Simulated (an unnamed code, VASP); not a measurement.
Ti2As2Se in VASP and in the unnamed code

```
CELL_PARAMETERS angstrom
0.00003 0.00027 3.44427
7.09680 0.00030 -0.00002
0.00031 7.09678 -0.00052
ATOMIC_POSITIONS crystal
Ti 0.00002 0.15644 0.65646
Ti 0.99998 0.65647 0.84353
Ti 0.00001 0.84354 0.34356
Ti 0.00000 0.34354 0.15644
As 0.50001 0.36394 0.86392
As 0.49998 0.86392 0.63608
As 0.50001 0.13607 0.36393
As 0.50000 0.63607 0.13607
Se 0.00000 0.50000 0.50000
Se 0.00000 0.00000 0.00001
```

Change from the starting cell: cell x1, atoms moved at random (sigma 0.05 Å) and cell strained at random (1.5 %), then relaxed without symmetry.

Alike in both runs: functional PBE; k mesh 6 × 4 × 4; occupations gaussian, width 0.2 eV; no spin polarisation.

The unnamed code relaxed the structure, and its values are those at the end. VASP's run is a single point on that final structure, the one shown.

```csv
,VASP,unnamed code
version,VASP 6.6.1,unnamed code
potentials or method,"VASP PAW PBE potentials, release 64 (Ti_sv, As, Se)","scalar-relativistic, plane waves, PAW"
plane-wave cutoff (eV),520,420
valence electrons in the cell,80,140
```

|  | VASP | unnamed code | unnamed code less VASP |
| --- | --- | --- | --- |
| gap on the k mesh at the Fermi level (eV) | none | none | - |
| pressure (GPa) | 0.2 | 0.0 | -0.18 |
| rms of the force components (eV/Å) | 0.005 | 0.000 | -0.0050 |

A gap of «none» marks a metal or a gap that the smearing closes. VASP's potentials hold 80 valence electrons a cell and the unnamed code's 140, so a difference there can come from the potentials and not from the codes.

Run times:

|  | VASP | unnamed code |
| --- | --- | --- |
| wall time | not given | 15 min |
| run on | 1 core | 1 thread |
| processor | Intel Xeon Platinum 8488C (Sapphire Rapids) | Arm Neoverse V1 |
| launch command | `mpirun -np 1 vasp_std > vasp.out` | `dft run input.yaml --threads 1 --pin off --max-ram 2560MiB --backend cpu --events-out ev --progress --plain --runs-dir out` |

Each run was timed once on a shared host, so it is rough. The unnamed code's time covers its whole relaxation, of 8 steps. The unnamed code was a development build. These times show the scale of the cost.
